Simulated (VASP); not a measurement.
# ZnS (F-43m) in VASP: single point with LDA

Aim: the single point of ZnS with LDA.

Program: VASP 6.6.1. These are calculated values, not measurements. Logs are shortened: lines on timing, memory, paths and dates and some standing lists are left out, and cuts for length are marked.

## (1) The cell of the first run

It takes space group F-43m (No. 216, cubic). The conventional cell has a = 5.387 Å, b = 5.387 Å, c = 5.387 Å, α = 90.00°, β = 90.00°, γ = 90.00°. Within 3.1 Å of Zn (site symmetry -43m) lie 4 S at 2.33 Å. Within 3.1 Å of S (site symmetry -43m) lie 4 Zn at 2.33 Å.

## (2) Single point, LDA

File INCAR:

```
SYSTEM = ZnS
PREC = Accurate ; ENCUT = 500
EDIFF = 1E-6 ; ISMEAR = 0
SIGMA = 0.1 ; LREAL = .FALSE.
LASPH = .TRUE. ; NELM = 120
ALGO = Normal ; ISIF = 2
LWAVE = .FALSE. ; LCHARG = .TRUE.
GGA = CA ; LELF = .TRUE.
LVHAR = .TRUE. ; NBANDS = 16
GGA_COMPAT = .FALSE.
```

File KPOINTS:

```
regular mesh
0
G
  6 6 6
  0 0 0
```

File POSCAR:

```
ZnS
1.0
    0.0000000000      2.6936828800      2.6936828800
    2.6936828800      0.0000000000      2.6936828800
    2.6936828800      2.6936828800      0.0000000000
Zn S
1 1
Direct
    0.0000000000      0.0000000000      0.0000000000
    0.7500000000      0.7500000000      0.7500000000
```

Potentials or basis: VASP PAW LDA potentials, release 64 (Zn, S).

On the command line:

```console
cat potpaw_LDA.64/Zn/POTCAR potpaw_LDA.64/S/POTCAR > POTCAR
mpirun -np 1 vasp_std > vasp.out
```

OUTCAR:

```text
SYSTEM = ZnS
   PREC = Accurate
   ENCUT = 500
   EDIFF = 1E-6
   ISMEAR = 0
   LREAL = .FALSE.
   LASPH = .TRUE.
   NELM = 120
   ISIF = 2
   GGA = CA

 ion  position               nearest neighbor table
   1  0.000  0.000  0.000-   2 2.33   2 2.33   2 2.33   2 2.33
   2  0.750  0.750  0.750-   1 2.33   1 2.33   1 2.33   1 2.33

  LATTYP: Found a face centered cubic cell.
 ALAT       =     5.3873657600

  Lattice vectors:

 A1 = (   0.0000000000,   2.6936828800,   2.6936828800)
 A2 = (   2.6936828800,   0.0000000000,   2.6936828800)
 A3 = (   2.6936828800,   2.6936828800,   0.0000000000)

Analysis of symmetry for initial positions (statically):
=====================================================================
 Subroutine PRICEL returns:
 Original cell was already a primitive cell.

 Routine SETGRP: Setting up the symmetry group for a
 face centered cubic supercell.

 Subroutine GETGRP returns: Found 24 space group operations
 (whereof 24 operations were pure point group operations)
 out of a pool of 48 trial point group operations.

The static configuration has the point symmetry T_d .

Analysis of symmetry for dynamics (positions and initial velocities):
=====================================================================
 Subroutine PRICEL returns:
 Original cell was already a primitive cell.

 Routine SETGRP: Setting up the symmetry group for a
 face centered cubic supercell.

 Subroutine GETGRP returns: Found 24 space group operations
 (whereof 24 operations were pure point group operations)
 out of a pool of 48 trial point group operations.

The dynamic configuration has the point symmetry T_d .

 Subroutine INISYM returns: Found 24 space group operations
 (whereof 24 operations are pure point group operations),
 and found     1 'primitive' translations

----------------------------------------------------------------------------------------

                                     Primitive cell

  volume of cell :      39.0903

  direct lattice vectors                    reciprocal lattice vectors
     0.000000000  2.693682880  2.693682880    -0.185619474  0.185619474  0.185619474
     2.693682880  0.000000000  2.693682880     0.185619474 -0.185619474  0.185619474
     2.693682880  2.693682880  0.000000000     0.185619474  0.185619474 -0.185619474

  length of vectors
     3.809442862  3.809442862  3.809442862     0.321502360  0.321502360  0.321502360

[... 70 lines left out ...]
   NELM   =    120;   NELMIN=  2; NELMDL= -5     # of ELM steps
   EDIFF  = 0.1E-05   stopping-criterion for ELM
   LREAL  =      F    real-space projection
   EDIFFG = 0.1E-04   stopping-criterion for IOM
   NSW    =      0    number of steps for IOM
   IBRION =     -1    ionic relax: 0-MD 1-quasi-New 2-CG
   NFREE  =      0    steps in history (QN), initial steepest desc. (CG)
   ISIF   =      2    stress and relaxation
   ISYM   =      2    0-nonsym 1-usesym 2-fastsym
   POTIM  = 0.5000    time-step for ionic-motion
   TEBEG  =    0.0;   TEEND  =   0.0 temperature during run
   PSTRESS=    0.0 pullay stress
   NELECT =      18.0000    total number of electrons
   NUPDOWN=      -1.0000    fix difference up-down
   EMIN   =  10.00;   EMAX   =-10.00  energy-range for DOS
   EFERMI =   0.00;   METHOD = LEGACY
   ISMEAR =     0;   SIGMA  =   0.10  broadening in eV -4-tet -1-fermi 0-gaus
   EFERMI_NEDOS =   21; number of points for ismear=-14 and -15
   IALGO  =     38    algorithm
   IMIX   =      4    mixing-type and parameters
     AMIX     =   0.40;   BMIX     =  1.00
     AMIX_MAG =   1.60;   BMIX_MAG =  1.00
  volume/ion in A,a.u.               =      19.55       131.90
  Fermi-wavevector in a.u.,A,eV,Ry     =   1.264181  2.388955 21.744194  1.598153
  Thomas-Fermi vector in A             =   2.397499
   LORBIT       =      0    0 simple, 1 ext, 2 COOP (PROOUT), +10 PAW based schemes
   GGA     = CA    functional components
   LHFCALC =     F    Hartree Fock is set to
   AEXX    =    0.0000 exact exchange contribution
   IVDW    =     0    specifies the selected vdW correction
   LEPSILON=     F    determine dielectric tensor
   LRPA    =     F    only Hartree local field effects (RPA)
 non-spin polarized calculation
 Gauss-broadening in eV      SIGMA  =   0.10
  energy-cutoff  :      500.00
  volume of cell :       39.09
 maximum number of plane-waves:      1018
   NGX = 13   NGY = 13   NGZ = 13

 number of electron      18.0000006 magnetization

 Free energy of the ion-electron system (eV)
  ---------------------------------------------------
  ext. energy  EPLUGINS =         0.00000000
  ---------------------------------------------------
  free energy    TOTEN  =        -8.18220302 eV

  energy without entropy =       -8.18220302  energy(sigma->0) =       -8.18220302

 E-fermi :   2.4808     XC(G=0): -10.0807

 val. band max:        2.0158839550   @ k =   0.0000   0.0000   0.0000
 cond. band min:       3.9442195819   @ k =   0.0000   0.0000   0.0000
 fundamental gap:      1.9283356269
 Fermi energy:         2.4808210709

 k-point     1 :       0.0000    0.0000    0.0000
  band No.  band energies     occupation
      1     -11.1579      2.00000
      2      -4.5206      2.00000
      3      -4.5206      2.00000
      4      -4.5206      2.00000
      5      -4.0290      2.00000
      6      -4.0290      2.00000
[... 281 lines left out ...]
      3      -4.2314      2.00000
      4      -4.1415      2.00000
      5      -4.0054      2.00000
      6      -3.6562      2.00000
[... 8 lines left out ...]
     15      15.9364      0.00000
     16      16.7363      0.00000

------------------------ aborting loop because EDIFF is reached ----------------------------------------

  FORCE on cell =-STRESS in cart. coord.  units (eV):
  Direction    XX          YY          ZZ          XY          YZ          ZX
  --------------------------------------------------------------------------------------
  -------------------------------------------------------------------------------------
  Total       -0.9065359     -0.9065359     -0.9065359     -0.0000000      0.0000000      0.0000000
  in kB      -37.1557650    -37.1557650    -37.1557650     -0.0000000      0.0000000      0.0000000
  external PRESSURE =     -37.1557650 kB  Pullay stress =       0.0000000 kB

 VOLUME and BASIS-vectors are now :
 -----------------------------------------------------------------------------
  energy-cutoff  :      500.00
  volume of cell :       39.09
      direct lattice vectors                 reciprocal lattice vectors
     0.000000000  2.693682880  2.693682880    -0.185619474  0.185619474  0.185619474
     2.693682880  0.000000000  2.693682880     0.185619474 -0.185619474  0.185619474
     2.693682880  2.693682880  0.000000000     0.185619474  0.185619474 -0.185619474

 POSITION                                       TOTAL-FORCE (eV/Angst)
 -----------------------------------------------------------------------------------
      0.00000      0.00000      0.00000        -0.000000      0.000000     -0.000000
      4.04052      4.04052      4.04052         0.000000     -0.000000      0.000000
 -----------------------------------------------------------------------------------
    total drift:                               -0.000001     -0.000001     -0.000000

  FREE ENERGIE OF THE ION-ELECTRON SYSTEM (eV)
  ---------------------------------------------------
  free  energy   TOTEN  =        -8.1822030189 eV

  energy  without entropy=       -8.1822030189  energy(sigma->0) =       -8.18220302
```

OSZICAR:

```text
N       E                     dE             d eps       ncg     rms          rms(c)
DAV:   1     0.836789409354E+02    0.83679E+02   -0.86329E+03   512   0.134E+03
DAV:   2    -0.334655322790E+01   -0.87025E+02   -0.80908E+02   608   0.251E+02
DAV:   3    -0.855697970546E+01   -0.52104E+01   -0.51921E+01   624   0.607E+01
DAV:   4    -0.861101265921E+01   -0.54033E-01   -0.54023E-01   648   0.652E+00
DAV:   5    -0.861169791023E+01   -0.68525E-03   -0.68524E-03   640   0.689E-01    0.695E+00
DAV:   6    -0.821700011606E+01    0.39470E+00   -0.74108E-01   776   0.305E+01    0.540E+00
DAV:   7    -0.818884822455E+01    0.28152E-01   -0.21358E-01   656   0.465E+00    0.258E+00
DAV:   8    -0.818269262634E+01    0.61556E-02   -0.48333E-03   736   0.109E+00    0.559E-01
DAV:   9    -0.818219077267E+01    0.50185E-03   -0.10395E-03   632   0.244E-01    0.874E-02
DAV:  10    -0.818220545435E+01   -0.14682E-04   -0.76616E-05   616   0.695E-02    0.147E-02
DAV:  11    -0.818220292032E+01    0.25340E-05   -0.67989E-06   784   0.483E-02    0.338E-03
DAV:  12    -0.818220301895E+01   -0.98633E-07   -0.87665E-07   344   0.694E-03
   1 F= -.81822030E+01 E0= -.81822030E+01  d E =-.320695E-12
```

stdout:

```text
POSCAR found type information on POSCAR ZnS
 POSCAR found :  2 types and       2 ions
 scaLAPACK will be used
 LDA part: xc-table for (Slater(with rela. corr.)+CA(PZ))
 , standard interpolation
 POSCAR, INCAR and KPOINTS ok, starting setup
 FFT: planning ... GRIDC
 FFT: planning ... GRID_SOFT
 FFT: planning ... GRID
 WAVECAR not read
 entering main loop
```

It took 8.1 s on 1 thread of Intel Xeon (Emerald Rapids), shared host; peak memory 0.14 GiB.

What came out:

```
Free energy            : -8.1822 eV
Pressure               : -3.7 GPa
Band gap on the k mesh : 1.93 eV
```

Caveat: the cell stands under tension.
